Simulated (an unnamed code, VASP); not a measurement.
**Two plane-wave programs on TaN**

The input INCAR:

```
SYSTEM = TaN
  PREC = Accurate
  ENCUT = 520
  EDIFF = 1E-7
  ISMEAR = 0
  SIGMA = 0.15
  LREAL = .FALSE.
  LASPH = .TRUE.
  NELM = 100
  ALGO = Normal
  ISIF = 2
  LWAVE = .FALSE.
  LCHARG = .FALSE.
  GGA = CA
  NBANDS = 15
```

KPOINTS

```
Automatic mesh
0
G
  18 18 18
  0 0 0
```

POSCAR

```
TaN
1.0
    0.0000000000      2.1742693740      2.1742693740
    2.1742693740      0.0000000000      2.1742693740
    2.1742693740      2.1742693740      0.0000000000
Ta N
1 1
Direct
    0.4991277432      0.5043612840      0.5008722568
    0.0112681530     -0.0563407651     -0.0112681530
```

Input for the unnamed code:

```yaml
crystal:
  lattice:
    - [0.0, 2.174269374, 2.174269374]
    - [2.174269374, 0.0, 2.174269374]
    - [2.174269374, 2.174269374, 0.0]
  atoms:
    - { symbol: Ta, position: [0.4991277432, 0.504361284, 0.5008722568] }
    - { symbol: "N", position: [0.011268153, -0.0563407651, -0.011268153] }
basis:
  ecutwfc: 520.0
kpoints:
  mp_grid: { grid: [18, 18, 18] }
hamiltonian:
  xc: lda
scf:
  occupations: { method: gaussian, width: 0.15 }
output:
  forces: true
  stress: true
  eigenvalues: true
```

Change from the starting cell: mode 4 frozen in at -0.147 Å and mode 6 at -0.098 Å (largest displacements).

Alike in both runs: task single point; functional LDA; k mesh 18 × 18 × 18; occupations gaussian, width 0.15 eV; no spin polarisation.

```csv
,VASP,unnamed code
version,VASP 6.6.1,unnamed code
potentials or method,"VASP PAW LDA potentials, release 64 (Ta_pv, N)","scalar-relativistic, plane waves, PAW"
plane-wave cutoff (eV),520,520
valence electrons in the cell,16,18
```

The unnamed code gave:

* gap on the k mesh at the Fermi level (eV): none
* pressure (GPa): 6.6
* traceless stress, the component that is largest in VASP (GPa): 7.19
* rms of the force components (eV/Å): 1.140

Problem. What did VASP give for the same quantities?

Solution. gap on the k mesh at the Fermi level (eV): none; pressure (GPa): 8.8; traceless stress, the component that is largest in VASP (GPa): 7.34; rms of the force components (eV/Å): 1.164.

LDA's correlation is that of Perdew and Zunger in VASP and of Perdew and Wang (1992) in the unnamed code. Atom by atom the forces differ by 0.024 eV/Å (rms over components). A gap of «none» marks a metal or a gap that the smearing closes. VASP's potentials hold 16 valence electrons a cell and the unnamed code's 18, so a difference there can come from the potentials and not from the codes.

Spin-orbit coupling is off throughout.

How long it took:

|  | unnamed code | VASP |
| --- | --- | --- |
| wall time | 22 s | not given |
| run on | 1 thread | 1 core |
| processor | Intel Xeon 6975P-C (Granite Rapids) | Intel Xeon Platinum 8259CL (Skylake/Cascade Lake) |
| launch command | `dft run input.yaml --threads 1 --pin off --max-ram 2048MiB --backend cpu --events-out ev --progress --plain --runs-dir out` | `mpirun -np 1 vasp_std > vasp.out` |

Each run was timed once on a shared host, so it is rough. A run may also have computed things that aren't shown. The unnamed code was a development build.
